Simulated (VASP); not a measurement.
# BaTiO3: single point with r2SCAN

BaTiO3:

```
CELL_PARAMETERS angstrom
4.07392 0.00000 0.00000
0.00000 4.07392 0.00000
0.00000 0.00000 3.94611
ATOMIC_POSITIONS crystal
Ba 0.50000 0.50000 0.50000
Ti 0.00000 0.00000 0.00000
O 0.50000 0.00000 0.00000
O 0.00000 0.50000 0.00000
O 0.00000 0.00000 0.50000
```

This cell differs from its parent crystal: biaxial strain in the a-b plane: +2.0 %.

- Program: VASP 6.6.1
- Task: single point
- Functional: r2SCAN
- Potentials or basis: VASP PAW PBE potentials, release 64 (Ba_sv, Ti_sv, O)
- Cutoff: 520 eV
- k mesh: 8 × 8 × 8
- Occupations: gaussian, width 0.02 eV
- Spin: no spin polarisation

* Pressure: -2.6 GPa
* Band gap on the k mesh: 2.02 eV (least direct gap 2.20 eV)

Stress tensor (GPa, compression positive):
```
-4.67  0.00  0.00
 0.00 -4.67  0.00
 0.00  0.00  1.44
```

Levels at points of the mesh, in eV from the valence-band top:
```csv
k point,band 16,band 17,band 18,band 19,band 20,band 21,band 22,band 23,band 24,band 25
"(0.00, 0.00, 0.00)",-1.15,-1.04,-0.21,-0.21,-0.18,2.02,2.08,2.08,3.88,4.10
"(0.50, 0.00, 0.00)",-1.86,-1.71,-1.70,-0.78,-0.74,2.21,3.62,3.63,4.05,6.03
"(0.50, 0.50, 0.00)",-2.49,-1.84,-1.11,-1.11,-0.17,3.64,3.64,4.04,5.08,7.58
"(0.00, 0.00, 0.50)",-2.07,-1.89,-1.88,-0.79,-0.79,2.19,3.89,3.90,3.90,6.18
"(0.50, 0.00, 0.50)",-2.61,-1.80,-0.84,-0.83,-0.10,3.63,3.90,4.23,4.78,7.94
"(0.50, 0.50, 0.50)",-2.58,-2.25,-0.07,0.00,0.00,4.28,4.44,4.44,7.18,7.33
```

Wall time 11 min on 1 thread of Intel(R) Xeon(R) Platinum 8259CL CPU @ 2.50GHz (Skylake/Cascade Lake), with other jobs on the host, peak memory 0.27 GiB.

Caveat: the cell differs from its parent crystal (biaxial strain in the a-b plane: +2.0 %); the stress differs along the axes, from -5 to 1 GPa; the PAW data sets were made with another functional, which shifts forces and pressure a little; spin-orbit coupling is left out, which moves the levels of the heavy elements. A k mesh can miss the band edges.
